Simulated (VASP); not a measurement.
A run of VASP 6.6.1 is set up as follows.

Contents of INCAR:

```
PREC = Accurate
ENCUT = 500
EDIFF = 1E-6
ISMEAR = -1
SIGMA = 0.05
LREAL = False
LASPH = True
NELM = 120
ALGO = Normal
ISIF = 2
LWAVE = False
LCHARG = True
GGA = PS
LELF = True
LVHAR = True
NBANDS = 12
GGA_COMPAT = False
```

File KPOINTS:

```
regular mesh
0
Gamma
  11 11 11
```

POSCAR

```
Tc
1.0
    2.7577160000      0.0000000000      0.0000000000
    1.3788580000      2.3882521124      0.0000000000
    1.3788580000      0.7960840375      2.2516656852
Tc
1
Direct
    0.0000000000      0.0000000000      0.0000000000
```

Potentials or basis: VASP PAW PBE potentials, release 64 (Tc_pv).

The run is started by

```bash
$ cat potpaw_PBE.64/Tc_pv/POTCAR > POTCAR
$ mpirun -np 1 vasp_std > vasp.out
```

Q: Estimate the band gap on the k mesh.

A: Zero (an odd number of electrons rules out a gap without spin polarisation).

Q: Predict the pressure.

A: -16.0 GPa.

Caveat: the cell stands under tension; the PAW data sets were made with another functional, which shifts forces and pressure a little.

Run time: the PBEsol single point behind this took 8 s (wall time) on one MPI rank of Intel Xeon 8481C. The host was shared with other jobs, which can slow a run.
